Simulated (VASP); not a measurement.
**ZrS2: single point with PBE+D4**

ZrS2, a slab with vacuum:

```xyz
9
Lattice="0.0000 6.2853 0.0000 -5.4432 -3.1426 0.0000 0.0000 0.0000 21.1000" Properties=species:S:1:pos:R:3 pbc="T T T"
S    -3.6288    2.0951    7.4587
S    -5.4460   -1.0447    7.4587
S    -1.8185    5.2367    7.4587
S    -1.8155    1.0454   10.3943
S    -3.6342    4.1911   10.3944
S    -5.4437    1.0506   10.3942
Zr   -3.6311    0.0006    8.9253
Zr   -0.0023    0.0006    8.9211
Zr   -1.8167    3.1433    8.9208
```

```yaml
Program: VASP 6.6.1
Task: single point
Functional: PBE
Dispersion: D4
Potentials_or_basis: VASP PAW PBE potentials, release 64 (S, Zr_sv)
Cutoff: 400 eV
k_mesh: 6 × 6 × 1
Occupations: gaussian, width 0.04 eV
Spin: no spin polarisation
Dipole_correction: yes
Further_INCAR_settings: ALGO = Normal; EDIFF = 1e-06; NBANDS = 46; NELMDL = -8
```

- Largest force: 0.092 eV/Å
- Band gap on the k mesh: 1.04 eV
- Dispersion energy per atom: -0.203 eV

Forces in eV/Å, atoms in the order of the input:
```
S   -0.013  0.001 -0.024
S    0.006 -0.011 -0.024
S    0.007  0.011 -0.024
S   -0.001  0.023 -0.043
S    0.021 -0.010 -0.044
S   -0.019 -0.013 -0.043
Zr   0.000  0.000  0.058
Zr   0.000  0.000  0.053
Zr   0.000  0.000  0.092
```

Levels at points of the mesh, in eV from the valence-band top:
| k point | band 33 | band 34 | band 35 | band 36 | band 37 | band 38 | band 39 | band 40 |
| --- | --- | --- | --- | --- | --- | --- | --- | --- |
| (0.00, 0.00, 0.00) | -1.63 | -0.95 | 0.00 | 0.00 | 1.68 | 1.68 | 2.48 | 2.48 |
| (0.50, 0.00, 0.00) | -1.24 | -0.92 | -0.57 | -0.57 | 1.04 | 2.07 | 2.07 | 2.33 |
| (0.00, 0.50, 0.00) | -1.24 | -0.92 | -0.57 | -0.57 | 1.04 | 2.07 | 2.07 | 2.33 |
| (0.50, 0.50, 0.00) | -1.24 | -0.92 | -0.57 | -0.57 | 1.04 | 2.07 | 2.07 | 2.33 |

It took 26 min on 1 thread of AMD EPYC 7R13, with other jobs on the host, peak memory 0.7 GiB.
